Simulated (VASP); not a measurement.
# ZrC (Fm-3m) in VASP: single point with PBE+D3(BJ)

Aim: the single point of ZrC with PBE+D3(BJ).

Everything below comes from runs of VASP 6.6.1. Logs are shortened: lines on timing, memory, paths and dates and some standing lists are left out, and cuts for length are marked.

### Step 1. The cell of the first run

Symmetry: Fm-3m, No. 225, cubic system. The conventional cell has a = 4.660 Å, b = 4.660 Å, c = 4.660 Å, α = 90.00°, β = 90.00°, γ = 90.00°. Zr (site symmetry m-3m) has 6 C at 2.33 Å within 3.1 Å. Within 3.1 Å of C (site symmetry m-3m) lie 6 Zr at 2.33 Å.

### Step 2. Single point, PBE+D3(BJ)

Input file INCAR:

```
SYSTEM = ZrC
PREC = Accurate
ENCUT = 600
EDIFF = 1E-6
ISMEAR = 0
SIGMA = 0.1
LREAL = .FALSE.
LASPH = .TRUE.
NELM = 120
ALGO = Normal
ISIF = 2
LWAVE = .FALSE.
LCHARG = .TRUE.
GGA = PE
IVDW = 12
LELF = .TRUE.
LVHAR = .TRUE.
NBANDS = 15
GGA_COMPAT = .FALSE.
```

Input file KPOINTS:

```
Automatic mesh
0
G
  9 9 9
  0 0 0
```

Input file POSCAR:

```
ZrC
1.0
    0.0000000000      2.3298012809      2.3298012809
    2.3298012809      0.0000000000      2.3298012809
    2.3298012809      2.3298012809      0.0000000000
Zr C
1 1
Direct
    0.5000000000      0.5000000000      0.5000000000
    0.0000000000      0.0000000000      0.0000000000
```

Potentials or basis: VASP PAW PBE potentials, release 64 (Zr_sv, C).

Command:

```console
> cat potpaw_PBE.64/Zr_sv/POTCAR potpaw_PBE.64/C/POTCAR > POTCAR
> mpirun -np 1 vasp_std > vasp.out
```

OUTCAR:

```text
SYSTEM = ZrC
   PREC = Accurate
   ENCUT = 600
   EDIFF = 1E-6
   ISMEAR = 0
   LREAL = .FALSE.
   LASPH = .TRUE.
   NELM = 120
   ISIF = 2
   GGA = PE
   IVDW = 12
 IVDW          = 12

 ion  position               nearest neighbor table
   1  0.500  0.500  0.500-   2 2.33   2 2.33   2 2.33   2 2.33   2 2.33   2 2.33
   2  0.000  0.000  0.000-   1 2.33   1 2.33   1 2.33   1 2.33   1 2.33   1 2.33

  LATTYP: Found a face centered cubic cell.
 ALAT       =     4.6596025618

  Lattice vectors:

 A1 = (   0.0000000000,   2.3298012809,   2.3298012809)
 A2 = (   2.3298012809,   0.0000000000,   2.3298012809)
 A3 = (   2.3298012809,   2.3298012809,   0.0000000000)

Analysis of symmetry for initial positions (statically):
=====================================================================
 Subroutine PRICEL returns:
 Original cell was already a primitive cell.

 Routine SETGRP: Setting up the symmetry group for a
 face centered cubic supercell.

 Subroutine GETGRP returns: Found 48 space group operations
 (whereof 48 operations were pure point group operations)
 out of a pool of 48 trial point group operations.

The static configuration has the point symmetry O_h .

Analysis of symmetry for dynamics (positions and initial velocities):
=====================================================================
 Subroutine PRICEL returns:
 Original cell was already a primitive cell.

 Routine SETGRP: Setting up the symmetry group for a
 face centered cubic supercell.

 Subroutine GETGRP returns: Found 48 space group operations
 (whereof 48 operations were pure point group operations)
 out of a pool of 48 trial point group operations.

The dynamic configuration has the point symmetry O_h .

 Subroutine INISYM returns: Found 48 space group operations
 (whereof 48 operations are pure point group operations),
 and found     1 'primitive' translations

----------------------------------------------------------------------------------------

                                     Primitive cell

  volume of cell :      25.2922

  direct lattice vectors                    reciprocal lattice vectors
     0.000000000  2.329801281  2.329801281    -0.214610578  0.214610578  0.214610578
     2.329801281  0.000000000  2.329801281     0.214610578 -0.214610578  0.214610578
     2.329801281  2.329801281  0.000000000     0.214610578  0.214610578 -0.214610578

  length of vectors
     3.294836569  3.294836569  3.294836569     0.371716425  0.371716425  0.371716425

  position of ions in fractional coordinates (direct lattice)
     0.500000000  0.500000000  0.500000000
     0.000000000  0.000000000  0.000000000

  ion indices of the primitive-cell ions
   primitive index   ion index
                 1           1
                 2           2

----------------------------------------------------------------------------------------

 KPOINTS: Automatic mesh

Automatic generation of k-mesh.
 Grid dimensions read from file:
 generate k-points for:    9    9    9

 Generating k-lattice:

  Cartesian coordinates                     Fractional coordinates (reciprocal lattice)
    -0.023845620  0.023845620  0.023845620     0.111111111  0.000000000  0.000000000
     0.023845620 -0.023845620  0.023845620     0.000000000  0.111111111  0.000000000
     0.023845620  0.023845620 -0.023845620     0.000000000  0.000000000  0.111111111

  Length of vectors
     0.041301825  0.041301825  0.041301825

  Shift w.r.t. Gamma in fractional coordinates (k-lattice)
     0.000000000  0.000000000  0.000000000

 Subroutine IBZKPT returns following result:
 ===========================================

 Found     35 irreducible k-points:

 Following reciprocal coordinates:
            Coordinates               Weight
  0.000000  0.000000  0.000000      1.000000
  0.111111  0.000000  0.000000      8.000000
  0.222222  0.000000  0.000000      8.000000
  0.333333  0.000000  0.000000      8.000000
  0.444444  0.000000  0.000000      8.000000
  0.111111  0.111111  0.000000      6.000000
[... 16 lines left out ...]
 -0.333333  0.333333  0.000000     12.000000
  0.444444  0.444444  0.000000      6.000000
 [... further k-points ...]
   k-points           NKPTS =     35   k-points in BZ     NKDIM =     35   number of bands    NBANDS=     15
   number of dos      NEDOS =    301   number of ions     NIONS =      2
   total plane-waves  NPLWV =  21952
   dimension x,y,z NGX =    28 NGY =   28 NGZ =   28
   dimension x,y,z NGXF=    56 NGYF=   56 NGZF=   56
   ions per type =               1   1
   NGX,Y,Z   is equivalent  to a cutoff of  14.13, 14.13, 14.13 a.u.
   NGXF,Y,Z  is equivalent  to a cutoff of  28.26, 28.26, 28.26 a.u.
 SYSTEM =  ZrC
   PREC   = accura    normal or accurate (medium, high low for compatibility)
   ISTART =      0    job   : 0-new  1-cont  2-samecut
   ICHARG =      2    charge: 1-file 2-atom 10-const
   ISPIN  =      1    spin polarized calculation?
   LNONCOLLINEAR =      F non collinear calculations
   LSORBIT =      F    spin-orbit coupling
   LASPH  =      T    aspherical Exc in radial PAW
   ENCUT  =  600.0 eV  44.10 Ry    6.64 a.u.   6.58  6.58  6.58*2*pi/ulx,y,z
   NELM   =    120;   NELMIN=  2; NELMDL= -5     # of ELM steps
   EDIFF  = 0.1E-05   stopping-criterion for ELM
   LREAL  =      F    real-space projection
[... 7 lines left out ...]
   TEBEG  =    0.0;   TEEND  =   0.0 temperature during run
   PSTRESS=    0.0 pullay stress
   NELECT =      16.0000    total number of electrons
   NUPDOWN=      -1.0000    fix difference up-down
   EMIN   =  10.00;   EMAX   =-10.00  energy-range for DOS
   EFERMI =   0.00;   METHOD = LEGACY
   ISMEAR =     0;   SIGMA  =   0.10  broadening in eV -4-tet -1-fermi 0-gaus
   EFERMI_NEDOS =   21; number of points for ismear=-14 and -15
   IALGO  =     38    algorithm
   IMIX   =      4    mixing-type and parameters
     AMIX     =   0.40;   BMIX     =  1.00
     AMIX_MAG =   1.60;   BMIX_MAG =  1.00
  volume/ion in A,a.u.               =      12.65        85.34
  Fermi-wavevector in a.u.,A,eV,Ry     =   1.405355  2.655735 26.871803  1.975022
  Thomas-Fermi vector in A             =   2.527824
   LORBIT       =      0    0 simple, 1 ext, 2 COOP (PROOUT), +10 PAW based schemes
   GGA     = PE    functional components
   LHFCALC =     F    Hartree Fock is set to
   AEXX    =    0.0000 exact exchange contribution
   IVDW    =    12    specifies the selected vdW correction
   LEPSILON=     F    determine dielectric tensor
   LRPA    =     F    only Hartree local field effects (RPA)
 non-spin polarized calculation
 Gauss-broadening in eV      SIGMA  =   0.10
  energy-cutoff  :      600.00
  volume of cell :       25.29
 maximum number of plane-waves:       869
   NGX = 13   NGY = 13   NGZ = 13

 number of electron      16.0000000 magnetization

 Free energy of the ion-electron system (eV)
  ---------------------------------------------------
  ext. energy  EPLUGINS =         0.00000000
  ---------------------------------------------------
  free energy    TOTEN  =       -19.44153284 eV

  energy without entropy =      -19.43977691  energy(sigma->0) =      -19.44065487

 E-fermi :   9.9181     XC(G=0): -12.2630

 val. band max:        9.6830608615   @ k =   0.1111   0.0000   0.0000
 cond. band min:       9.9308262242   @ k =   0.1111   0.1111   0.0000
 fundamental gap:      0.2477653627
 Fermi energy:         9.9180507538

 k-point     1 :       0.0000    0.0000    0.0000
  band No.  band energies     occupation
      1     -38.0869      2.00000
      2     -15.7795      2.00000
      3     -15.7795      2.00000
      4     -15.7795      2.00000
      5      -1.4815      2.00000
      6      10.8577      0.00000
      7      10.8577      0.00000
      8      10.8577      0.00000
      9      11.0202      0.00000
     10      11.0202      0.00000
     11      11.0202      0.00000
     12      12.8060      0.00000
     13      12.8060      0.00000
     14      17.5268      0.00000
     15      20.4306      0.00000

 k-point     2 :       0.1111    0.0000    0.0000
  band No.  band energies     occupation
      1     -38.0736      2.00000
      2     -15.8979      2.00000
      3     -15.7896      2.00000
      4     -15.7896      2.00000
      5      -1.1924      2.00000
      6       9.3585      2.00000
      7       9.6831      1.99911
      8       9.6831      1.99911
      9      11.4604      0.00000
     10      11.4604      0.00000
     11      11.9244      0.00000
     12      14.1378      0.00000
     13      14.1378      0.00000
     14      18.0910      0.00000
     15      21.2011      0.00000

 k-point     3 :       0.2222    0.0000    0.0000
  band No.  band energies     occupation
      1     -38.0399      2.00000
      2     -16.1864      2.00000
      3     -15.8151      2.00000
      4     -15.8151      2.00000
      5      -0.4163      2.00000
      6       7.5662      2.00000
      7       8.3713      2.00000
      8       8.3713      2.00000
      9      12.2748      0.00000
     10      12.2748      0.00000
     11      12.5769      0.00000
     12      16.3210      0.00000
     13      16.3210      0.00000
     14      19.1148      0.00000
     15      22.8684      0.00000

 k-point     4 :       0.3333    0.0000    0.0000
  band No.  band energies     occupation
      1     -38.0013      2.00000
      2     -16.4971      2.00000
      3     -15.8438      2.00000
      4     -15.8438      2.00000
      5       0.6206      2.00000
      6       5.9187      2.00000
      7       7.4364      2.00000
      8       7.4364      2.00000
      9      13.4140      0.00000
     10      13.4140      0.00000
     11      13.4883      0.00000
     12      18.4964      0.00000
     13      18.4964      0.00000
     14      18.9142      0.00000
     15      24.1202      0.00000
[... 307 lines left out ...]
 k-point    22 :      -0.4444    0.3333    0.0000
  band No.  band energies     occupation
      1     -37.9402      2.00000
      2     -16.4904      2.00000
      3     -16.2279      2.00000
      4     -16.0192      2.00000
      5       0.2553      2.00000
      6       6.9093      2.00000
      7       7.6354      2.00000
      8       8.4885      2.00000
      9      11.1431      0.00000
     10      15.1460      0.00000
     11      15.5249      0.00000
     12      16.9954      0.00000
     13      18.0972      0.00000
     14      21.6793      0.00000
     15      22.6562      0.00000

 k-point    23 :      -0.3333    0.3333    0.0000
  band No.  band energies     occupation
      1     -37.9440      2.00000
      2     -16.3988      2.00000
      3     -16.3530      2.00000
      4     -15.9623      2.00000
      5       0.6756      2.00000
      6       6.1662      2.00000
      7       7.5582      2.00000
      8       7.7541      2.00000
      9      12.5796      0.00000
     10      14.3953      0.00000
     11      15.1740      0.00000
     12      17.2451      0.00000
     13      18.9113      0.00000
     14      22.3184      0.00000
     15      22.6717      0.00000

 k-point    24 :       0.4444    0.4444    0.0000
  band No.  band energies     occupation
      1     -37.9394      2.00000
      2     -16.5616      2.00000
      3     -16.0807      2.00000
      4     -16.0807      2.00000
      5      -0.2926      2.00000
      6       7.6820      2.00000
      7       8.1355      2.00000
      8       9.9506      0.64486
      9       9.9506      0.64486
     10      14.4457      0.00000
     11      15.7834      0.00000
     12      15.7834      0.00000
     13      18.2643      0.00000
     14      20.8804      0.00000
     15      22.4027      0.00000

 [... further k-points ...]

------------------------ aborting loop because EDIFF is reached ----------------------------------------

 Edisp (eV)   -0.82152

 E8    (eV) :    -0.3800

  FORCE on cell =-STRESS in cart. coord.  units (eV):
  Direction    XX          YY          ZZ          XY          YZ          ZX
  --------------------------------------------------------------------------------------
  -------------------------------------------------------------------------------------
  Total       0.34141     0.34141     0.34141     0.00000    -0.00000    -0.00000
  in kB      21.62710    21.62710    21.62710     0.00000    -0.00000    -0.00000
  external pressure =       21.63 kB  Pullay stress =        0.00 kB

 VOLUME and BASIS-vectors are now :
 -----------------------------------------------------------------------------
  energy-cutoff  :      600.00
  volume of cell :       25.29
      direct lattice vectors                 reciprocal lattice vectors
     0.000000000  2.329801281  2.329801281    -0.214610578  0.214610578  0.214610578
     2.329801281  0.000000000  2.329801281     0.214610578 -0.214610578  0.214610578
     2.329801281  2.329801281  0.000000000     0.214610578  0.214610578 -0.214610578

 POSITION                                       TOTAL-FORCE (eV/Angst)
 -----------------------------------------------------------------------------------
      2.32980      2.32980      2.32980         0.000000     -0.000000     -0.000000
      0.00000      0.00000      0.00000        -0.000000      0.000000      0.000000
 -----------------------------------------------------------------------------------
    total drift:                                0.000000      0.000000      0.000000

  FREE ENERGIE OF THE ION-ELECTRON SYSTEM (eV)
  ---------------------------------------------------
  free  energy   TOTEN  =       -20.2630550168 eV

  energy  without entropy=      -20.2612990907  energy(sigma->0) =      -20.26217705
```

It took 16 s on 1 thread of Intel Xeon 8481C, shared host; peak memory 0.18 GiB.

What came out:

| Quantity | Value |
| --- | --- |
| Free energy | -20.2631 eV |
| Pressure | 2.2 GPa |
| Band gap on the k mesh | zero (bands 8 and 9 overlap by 1.31 eV) |
| Dispersion energy per atom | -0.411 eV |

The gap in the log of VASP goes by the Fermi energy; the results here count the filled bands.